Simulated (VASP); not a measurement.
The system is Be3Se2O.

```
CELL_PARAMETERS angstrom
5.50121 0.00000 0.00000
-2.75061 4.76419 0.00000
0.00000 0.00000 3.15135
ATOMIC_POSITIONS crystal
Be 0.50000 0.00000 0.50000
Be 0.50000 0.50000 0.50000
Be 0.00000 0.50000 0.50000
Se 0.33333 0.66667 0.00000
Se 0.66667 0.33333 0.00000
O 0.00000 0.00000 0.00000
```

The cell was generated, and may not be a known phase.

| Item | Value |
| --- | --- |
| Program | VASP 6.6.1 |
| Task | relaxation of cell and atoms |
| Functional | PBE |
| Potentials or basis | VASP PAW PBE potentials, release 64 (Be, Se, O) |
| Cutoff | 600 eV |
| k mesh | 3 × 3 × 4 |
| Occupations | gaussian, width 0.15 eV |
| Spin | no spin polarisation |

At the start: pressure 9.0 GPa; volume 13.77 Å³/atom.

Problem. Where does the relaxation end?

Solution. Over 4 steps the energy falls by 48.2 meV/atom and the volume is 15.53 Å³/atom (+12.8 %); space group P6/mmm (No. 191, to 0.1 Å) before and after.

The path:
```csv
step,energy change (eV),largest force (eV/Å),pressure (GPa),volume (Å³)
1,0.0000,0.0000,8.96,82.59
2,-0.2520,0.0000,-0.18,92.14
3,-0.2521,0.0000,-0.31,92.32
4,-0.2893,0.0000,-0.09,93.18
```

Final structure:
```
CELL_PARAMETERS angstrom
5.79855 0.00000 0.00000
-2.89927 5.02169 0.00000
0.00000 0.00000 3.19986
ATOMIC_POSITIONS crystal
Be 0.50000 0.00000 0.50000
Be 0.50000 0.50000 0.50000
Be 0.00000 0.50000 0.50000
Se 0.33333 0.66667 0.00000
Se 0.66667 0.33333 0.00000
O 0.00000 0.00000 0.00000
```

Caveat: the k points lie up to 0.49 Å⁻¹ apart in the final cell.

Time and hardware: the PBE cell relaxation behind this (6 atoms in its input) took 83 s on one MPI rank of Intel Xeon (Emerald Rapids). The command was `mpirun -np 1 vasp_std > vasp.out`. The host was shared, so the time is rough.
